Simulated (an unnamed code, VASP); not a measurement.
## MgO in VASP and in the unnamed code

```
Mg O
1.0
     0.00000    2.09925    2.09925
     2.09925    0.00000    2.09925
     2.09925    2.09925    0.00000
Mg O
1 1
Cartesian
  0.0000 0.0000 0.0000
  2.0992 2.0992 2.0992
```

Alike in both runs: functional r2SCAN; dispersion rVV10; k mesh 10 × 10 × 10; occupations gaussian, width 0.02 eV; no spin polarisation.

The unnamed code relaxed the structure, and its values are those at the end. VASP's run is a single point on that final structure, the one shown.

|  | VASP | unnamed code |
| --- | --- | --- |
| version | VASP 6.6.1 | unnamed code |
| potentials or method | VASP PAW PBE potentials, release 64 (Mg_sv, O) | scalar-relativistic, plane waves, PAW |
| plane-wave cutoff (eV) | 920 | 500 |
| valence electrons in the cell | 16 | 16 |

The unnamed code gave:

```
gap on the k mesh at the Fermi level (eV) : 5.70
least direct gap on the mesh (eV)         : 5.70
pressure (GPa)                            : 0.0
```

Problem. What did VASP give for the same quantities?

Solution. gap on the k mesh at the Fermi level (eV): 5.70; least direct gap on the mesh (eV): 5.70; pressure (GPa): 0.1.

VASP's potentials were made for PBE, not for r2SCAN.

Run times:

|  | VASP | unnamed code |
| --- | --- | --- |
| wall time | not given | 2.8 s |
| run on | 1 core | 4 threads |
| processor | Intel Xeon Platinum 8259CL (Skylake/Cascade Lake) | Intel Xeon 6975P-C (Granite Rapids) |
| launch command | `mpirun -np 1 vasp_std > vasp.out` | `dft run input.yaml --threads 4 --pin off --max-ram 11264MiB --backend cpu --events-out ev --progress --plain --runs-dir out` |

Each time is that of a single run on a host shared with other jobs, which can slow it. The unnamed code's time covers its whole relaxation, of 5 steps. The unnamed code was a development build.
